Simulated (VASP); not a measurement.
# Zn2InO (P-6m2) in VASP: notebook

Runs on Zn2InO. Level: PBE. Tasks: single point, relaxation of cell and atoms.

Everything below comes from runs of VASP 6.6.1. Logs are shortened: lines on timing, memory, paths and dates and some standing lists are left out, and cuts for length are marked.

## Step 1: The cell of the first run

Symmetry: P-6m2, No. 187, hexagonal system. Conventional cell: a = 3.832 Å, b = 3.832 Å, c = 4.853 Å, α = 90.00°, β = 90.00°, γ = 120.00°. Zn (site symmetry 3m) has 2 Zn at 2.42 to 2.43 Å and 3 In at 2.52 Å and 3 O at 2.52 Å within 3.2 Å. In (site symmetry -6m2) has 6 Zn at 2.52 Å and 6 O at 3.28 Å within 3.3 Å. O (site symmetry -6m2) has 6 Zn at 2.52 Å and 6 In at 3.28 Å within 3.3 Å.

The cell was generated, and may not be a known phase.

## Step 2: Single point, PBE

INCAR

```
ALGO     = Normal         # electronic algorithm
EDIFF    = 1E-7           # SCF threshold, eV
ENCUT    = 520            # plane-wave cutoff, eV
GGA      = PE             # functional
ISIF     = 2              # what is computed and relaxed
ISMEAR   = 0              # smearing method
LASPH    = T              # aspherical terms in the spheres
LCHARG   = F              # write CHGCAR
LREAL    = F              # projectors in reciprocal space
LWAVE    = F              # write WAVECAR
NBANDS   = 30             # bands
NELM     = 80             # most SCF steps
PREC     = Accurate       # precision mode
SIGMA    = 0.1            # smearing width, eV
```

KPOINTS

```
k-points
0
Gamma
  6 6 4
```

POSCAR

```
Zn2InO
1.0
    3.8323421200      0.0000000000      0.0000000000
   -1.9161710600      3.3189056300      0.0000000000
    0.0000000000      0.0000000000      4.8527617000
Zn In O
2 1 1
Direct
    0.0000000000      0.0000000000      0.2501881100
    0.0000000000      0.0000000000      0.7498118900
    0.6666666700      0.3333333300      0.5000000000
    0.3333333300      0.6666666700      0.0000000000
```

Potentials or basis: VASP PAW PBE potentials, release 64 (Zn, In_d, O).

On the command line:

```
> cat potpaw_PBE.64/Zn/POTCAR potpaw_PBE.64/In_d/POTCAR potpaw_PBE.64/O/POTCAR > POTCAR
> mpirun -np 1 vasp_std > vasp.out
```

OUTCAR:

```text
EDIFF = 1E-7
   ENCUT = 520
   GGA = PE
   ISIF = 2
   ISMEAR = 0
   LASPH = T
   LREAL = F
   NELM = 80
   PREC = Accurate

 ion  position               nearest neighbor table
   1  0.000  0.000  0.250-   2 2.42   2 2.43   3 2.52   3 2.52   3 2.52
   2  0.000  0.000  0.750-   1 2.42   1 2.43   3 2.52   3 2.52   3 2.52
   3  0.667  0.333  0.500-   1 2.52   2 2.52   1 2.52   2 2.52   1 2.52   2 2.52
   4  0.333  0.667  0.000-

  LATTYP: Found a hexagonal cell.
 ALAT       =     3.8323421200
 C/A-ratio  =     1.2662652624

  Lattice vectors:

 A1 = (   3.8323421200,   0.0000000000,   0.0000000000)
 A2 = (  -1.9161710600,   3.3189056300,   0.0000000000)
 A3 = (   0.0000000000,   0.0000000000,   4.8527617000)

Analysis of symmetry for initial positions (statically):
=====================================================================
 Subroutine PRICEL returns:
 Original cell was already a primitive cell.

 Routine SETGRP: Setting up the symmetry group for a
 hexagonal supercell.

 Subroutine GETGRP returns: Found 12 space group operations
 (whereof 12 operations were pure point group operations)
 out of a pool of 24 trial point group operations.

The static configuration has the point symmetry D_3h.

Analysis of symmetry for dynamics (positions and initial velocities):
=====================================================================
 Subroutine PRICEL returns:
 Original cell was already a primitive cell.

 Routine SETGRP: Setting up the symmetry group for a
 hexagonal supercell.

 Subroutine GETGRP returns: Found 12 space group operations
 (whereof 12 operations were pure point group operations)
 out of a pool of 24 trial point group operations.

The dynamic configuration has the point symmetry D_3h.

 Subroutine INISYM returns: Found 12 space group operations
 (whereof 12 operations are pure point group operations),
 and found     1 'primitive' translations

----------------------------------------------------------------------------------------

                                     Primitive cell

  volume of cell :      61.7232

  direct lattice vectors                    reciprocal lattice vectors
     3.832342120  0.000000000  0.000000000     0.260937038  0.150652069  0.000000000
    -1.916171060  3.318905630  0.000000000     0.000000000  0.301304138  0.000000000
     0.000000000  0.000000000  4.852761700     0.000000000  0.000000000  0.206068227

  length of vectors
     3.832342120  3.832342118  4.852761700     0.301304138  0.301304138  0.206068227

  position of ions in fractional coordinates (direct lattice)
     0.000000000  0.000000000  0.250188110
     0.000000000  0.000000000  0.749811890
     0.666666670  0.333333330  0.500000000
     0.333333330  0.666666670  0.000000000

  ion indices of the primitive-cell ions
   primitive index   ion index
                 1           1
                 2           2
                 3           3
                 4           4

----------------------------------------------------------------------------------------

 KPOINTS: k-points

Automatic generation of k-mesh.
 Grid dimensions read from file:
 generate k-points for:    6    6    4

 Generating k-lattice:

  Cartesian coordinates                     Fractional coordinates (reciprocal lattice)
     0.043489506  0.025108678  0.000000000     0.166666667  0.000000000  0.000000000
     0.000000000  0.050217356  0.000000000     0.000000000  0.166666667  0.000000000
     0.000000000  0.000000000  0.051517057     0.000000000  0.000000000  0.250000000

  Length of vectors
     0.050217356  0.050217356  0.051517057

  Shift w.r.t. Gamma in fractional coordinates (k-lattice)
     0.000000000  0.000000000  0.000000000

 Subroutine IBZKPT returns following result:
 ===========================================

 Found     21 irreducible k-points:

 Following reciprocal coordinates:
            Coordinates               Weight
  0.000000  0.000000  0.000000      1.000000
  0.166667  0.000000  0.000000      6.000000
  0.333333  0.000000  0.000000      6.000000
  0.500000  0.000000  0.000000      3.000000
  0.166667  0.166667  0.000000      6.000000
  0.333333  0.166667  0.000000     12.000000
[... 13 lines left out ...]
  0.333333  0.166667  0.500000     12.000000
  0.333333  0.333333  0.500000      2.000000
   k-points           NKPTS =     21   k-points in BZ     NKDIM =     21   number of bands    NBANDS=     30
   number of dos      NEDOS =    301   number of ions     NIONS =      4
   total plane-waves  NPLWV =  32400
   dimension x,y,z NGX =    30 NGY =   30 NGZ =   36
   dimension x,y,z NGXF=    60 NGYF=   60 NGZF=   72
   ions per type =               2   1   1
   NGX,Y,Z   is equivalent  to a cutoff of  13.01, 13.01, 12.33 a.u.
   NGXF,Y,Z  is equivalent  to a cutoff of  26.03, 26.03, 24.67 a.u.
 SYSTEM =  unknown system
   PREC   = accura    normal or accurate (medium, high low for compatibility)
   ISTART =      0    job   : 0-new  1-cont  2-samecut
   ICHARG =      2    charge: 1-file 2-atom 10-const
   ISPIN  =      1    spin polarized calculation?
   LNONCOLLINEAR =      F non collinear calculations
   LSORBIT =      F    spin-orbit coupling
   LASPH  =      T    aspherical Exc in radial PAW
   ENCUT  =  520.0 eV  38.22 Ry    6.18 a.u.   7.13  7.13  9.02*2*pi/ulx,y,z
   NELM   =     80;   NELMIN=  2; NELMDL= -5     # of ELM steps
   EDIFF  = 0.1E-06   stopping-criterion for ELM
   LREAL  =      F    real-space projection
   EDIFFG = 0.1E-05   stopping-criterion for IOM
   NSW    =      0    number of steps for IOM
   IBRION =     -1    ionic relax: 0-MD 1-quasi-New 2-CG
   NFREE  =      0    steps in history (QN), initial steepest desc. (CG)
   ISIF   =      2    stress and relaxation
   ISYM   =      2    0-nonsym 1-usesym 2-fastsym
   POTIM  = 0.5000    time-step for ionic-motion
   TEBEG  =    0.0;   TEEND  =   0.0 temperature during run
   PSTRESS=    0.0 pullay stress
   NELECT =      43.0000    total number of electrons
   NUPDOWN=      -1.0000    fix difference up-down
   EMIN   =  10.00;   EMAX   =-10.00  energy-range for DOS
   EFERMI =   0.00;   METHOD = LEGACY
   ISMEAR =     0;   SIGMA  =   0.10  broadening in eV -4-tet -1-fermi 0-gaus
   EFERMI_NEDOS =   21; number of points for ismear=-14 and -15
   IALGO  =     38    algorithm
   IMIX   =      4    mixing-type and parameters
     AMIX     =   0.40;   BMIX     =  1.00
     AMIX_MAG =   1.60;   BMIX_MAG =  1.00
  volume/ion in A,a.u.               =      15.43       104.13
  Fermi-wavevector in a.u.,A,eV,Ry     =   1.451270  2.742503 28.656388  2.106185
  Thomas-Fermi vector in A             =   2.568787
   LORBIT       =      0    0 simple, 1 ext, 2 COOP (PROOUT), +10 PAW based schemes
   GGA     = PE    functional components
   LHFCALC =     F    Hartree Fock is set to
   AEXX    =    0.0000 exact exchange contribution
   IVDW    =     0    specifies the selected vdW correction
   LEPSILON=     F    determine dielectric tensor
   LRPA    =     F    only Hartree local field effects (RPA)
 non-spin polarized calculation
 Gauss-broadening in eV      SIGMA  =   0.10
  energy-cutoff  :      520.00
  volume of cell :       61.72
 maximum number of plane-waves:      1680
 NGX is ok and might be reduce to    30

 number of electron      43.0000056 magnetization

 Free energy of the ion-electron system (eV)
  ---------------------------------------------------
  ext. energy  EPLUGINS =         0.00000000
  ---------------------------------------------------
  free energy    TOTEN  =        -8.57463667 eV

  energy without entropy =       -8.56458425  energy(sigma->0) =       -8.56961046

 E-fermi :   5.2659     XC(G=0): -11.1000

 val. band max:        5.1342029159   @ k =   0.3333   0.1667   0.0000
 cond. band min:       5.2662714831   @ k =   0.3333   0.0000   0.2500
 fundamental gap:      0.1320685671
 Fermi energy:         5.2658846488

 k-point     1 :       0.0000    0.0000    0.0000
  band No.  band energies     occupation
      1     -12.4998      2.00000
      2     -10.0573      2.00000
      3     -10.0573      2.00000
      4     -10.0117      2.00000
      5     -10.0030      2.00000
      6     -10.0030      2.00000
[... 22 lines left out ...]
     29      14.0029      0.00000
     30      14.1708      0.00000

 k-point     2 :       0.1667    0.0000    0.0000
  band No.  band energies     occupation
      1     -12.4498      2.00000
      2     -10.0700      2.00000
      3     -10.0220      2.00000
      4     -10.0184      2.00000
      5     -10.0030      2.00000
      6      -9.9804      2.00000
[... 22 lines left out ...]
     29      13.6268      0.00000
     30      14.5095      0.00000

 k-point     3 :       0.3333    0.0000    0.0000
  band No.  band energies     occupation
      1     -12.3493      2.00000
      2     -10.0963      2.00000
      3     -10.0474      2.00000
      4     -10.0032      2.00000
      5      -9.9499      2.00000
      6      -9.9182      2.00000
[... 22 lines left out ...]
     29      15.7335      0.00000
     30      16.6146      0.00000

 k-point     4 :       0.5000    0.0000    0.0000
  band No.  band energies     occupation
      1     -12.2991      2.00000
      2     -10.1090      2.00000
      3     -10.0611      2.00000
      4     -10.0032      2.00000
      5      -9.9131      2.00000
      6      -9.8885      2.00000
[... 517 lines left out ...]
     29      14.4224      0.00000
     30      15.6340      0.00000

 k-point    20 :       0.3333    0.1667    0.5000
  band No.  band energies     occupation
      1     -12.3022      2.00000
      2     -10.0692      2.00000
      3     -10.0389      2.00000
      4     -10.0040      2.00000
      5      -9.9482      2.00000
      6      -9.8845      2.00000
[... 22 lines left out ...]
     29      15.7421      0.00000
     30      16.4107      0.00000

 k-point    21 :       0.3333    0.3333    0.5000
  band No.  band energies     occupation
      1     -12.2802      2.00000
      2     -10.0509      2.00000
      3     -10.0202      2.00000
      4     -10.0020      2.00000
      5      -9.9663      2.00000
      6      -9.8913      2.00000
[... 22 lines left out ...]
     29      16.3005      0.00000
     30      16.3149      0.00000

------------------------ aborting loop because EDIFF is reached ----------------------------------------

  FORCE on cell =-STRESS in cart. coord.  units (eV):
  Direction    XX          YY          ZZ          XY          YZ          ZX
  --------------------------------------------------------------------------------------
  -------------------------------------------------------------------------------------
  Total        5.3814993      5.3814992      5.7252048      0.0000000      0.0000000      0.0000000
  in kB      139.6901311    139.6901310    148.6118590      0.0000000      0.0000000      0.0000000
  external PRESSURE =     142.6640404 kB  Pullay stress =       0.0000000 kB

 VOLUME and BASIS-vectors are now :
 -----------------------------------------------------------------------------
  energy-cutoff  :      520.00
  volume of cell :       61.72
      direct lattice vectors                 reciprocal lattice vectors
     3.832342120  0.000000000  0.000000000     0.260937038  0.150652069  0.000000000
    -1.916171060  3.318905630  0.000000000     0.000000000  0.301304138  0.000000000
     0.000000000  0.000000000  4.852761700     0.000000000  0.000000000  0.206068227

 POSITION                                       TOTAL-FORCE (eV/Angst)
 -----------------------------------------------------------------------------------
      0.00000      0.00000      1.21410        -0.000000      0.000000     -2.095929
      0.00000      0.00000      3.63866        -0.000000      0.000000      2.095929
      1.91617      1.10630      2.42638        -0.000000     -0.000000      0.000000
     -0.00000      2.21260      0.00000         0.000000     -0.000000      0.000000
 -----------------------------------------------------------------------------------
    total drift:                                0.000017     -0.000010      0.000000

  FREE ENERGIE OF THE ION-ELECTRON SYSTEM (eV)
  ---------------------------------------------------
  free  energy   TOTEN  =        -8.5746366698 eV

  energy  without entropy=       -8.5645842506  energy(sigma->0) =       -8.56961046
```

Wall time 21 s (1 thread of Intel Xeon 6975P-C (Granite Rapids), shared host); peak memory 0.2 GiB.

What came out:

```yaml
Free_energy: -8.5746 eV
Pressure: 14.3 GPa
Largest_force: 2.096 eV/Å
Band_gap_on_the_k_mesh: zero (an odd number of electrons rules out a gap without spin polarisation)
```

Forces on the atoms (eV/Å):
```
Zn   0.000  0.000 -2.096
Zn   0.000  0.000  2.096
In   0.000  0.000  0.000
O    0.000  0.000  0.000
```

Stress tensor (GPa, compression positive):
```
13.97  0.00  0.00
 0.00 13.97  0.00
 0.00  0.00 14.86
```

Caveat: the cell stands under pressure; spin-orbit coupling is left out, which moves the levels of the heavy elements; forces of over 1 eV/Å act on the atoms, so gaps and moduli don't describe the material at rest.

## Step 3: Single point, PBE

This run uses another cell than the first one, of 15.53 Å³/atom.

INCAR

```
SYSTEM = Zn2InO
PREC     = Accurate       ! precision mode
ENCUT    = 520            ! plane-wave cutoff, eV
EDIFF    = 1E-6           ! SCF threshold, eV
ISMEAR   = 0              ! smearing method
SIGMA    = 0.1            ! smearing width, eV
LREAL    = .False.        ! projectors in reciprocal space
LASPH    = .True.         ! aspherical terms in the spheres
NELM     = 80             ! most SCF steps
ALGO     = Normal         ! electronic algorithm
ISIF     = 2              ! what is computed and relaxed
LWAVE    = .False.        ! write WAVECAR
LCHARG   = .False.        ! write CHGCAR
GGA      = PE             ! functional
NBANDS   = 30             ! bands
```

KPOINTS

```
regular mesh
0
Gamma
  6 6 4
  0 0 0
```

POSCAR

```
Zn2InO
1.0
    3.1676189578      0.0000000000      0.0000000000
   -1.5838094789      2.7432384870      0.0000000000
    0.0000000000      0.0000000000      7.1504592388
Zn In O
2 1 1
Direct
    0.0000000000      0.0000000000      0.1821137018
    0.0000000000      0.0000000000      0.8178862982
    0.6666666667      0.3333333333      0.5000000000
    0.3333333333      0.6666666667      0.0000000000
```

Potentials or basis: VASP PAW PBE potentials, release 64 (Zn, In_d, O).

On the command line:

```
> cat potpaw_PBE.64/Zn/POTCAR potpaw_PBE.64/In_d/POTCAR potpaw_PBE.64/O/POTCAR > POTCAR
> mpirun -np 1 vasp_std > vasp.out
```

It took 15 s on 1 thread of Intel Xeon 6975P-C (Granite Rapids), shared host; peak memory 0.19 GiB.

The run converged. Its results:

| Item | Value |
| --- | --- |
| Free energy | -11.4871 eV |
| Pressure | 0.3 GPa |
| Largest force | 0.032 eV/Å |
| Band gap on the k mesh | zero (an odd number of electrons rules out a gap without spin polarisation) |

Forces on the atoms (eV/Å):
```
Zn   0.000  0.000  0.032
Zn   0.000  0.000 -0.032
In   0.000  0.000  0.000
O    0.000  0.000  0.000
```

Stress tensor (GPa, compression positive):
```
0.21 0.00 0.00
0.00 0.21 0.00
0.00 0.00 0.39
```

Levels at points of the mesh, in eV from the Fermi level:
| k point | band 20 | band 21 | band 22 | band 23 | band 24 | band 25 |
| --- | --- | --- | --- | --- | --- | --- |
| (0.00, 0.00, 0.00) | -2.16 | -2.15 | -1.46 | 5.50 | 6.73 | 10.06 |
| (0.50, 0.00, 0.00) | -2.87 | -2.80 | -0.81 | 2.41 | 3.04 | 4.89 |
| (0.00, 0.00, 0.50) | -2.16 | -2.16 | 1.41 | 2.29 | 10.64 | 10.64 |
| (0.50, 0.00, 0.50) | -2.78 | -1.95 | 0.25 | 0.65 | 3.32 | 5.76 |

Caveat: the k points lie up to 0.38 Å⁻¹ apart, too coarse for converged energies and pressures of a metal; spin-orbit coupling is left out, which moves the levels of the heavy elements.

(Part 1 of 2 ends here.)

The gap in the log of VASP goes by the Fermi energy; the results here count the filled bands.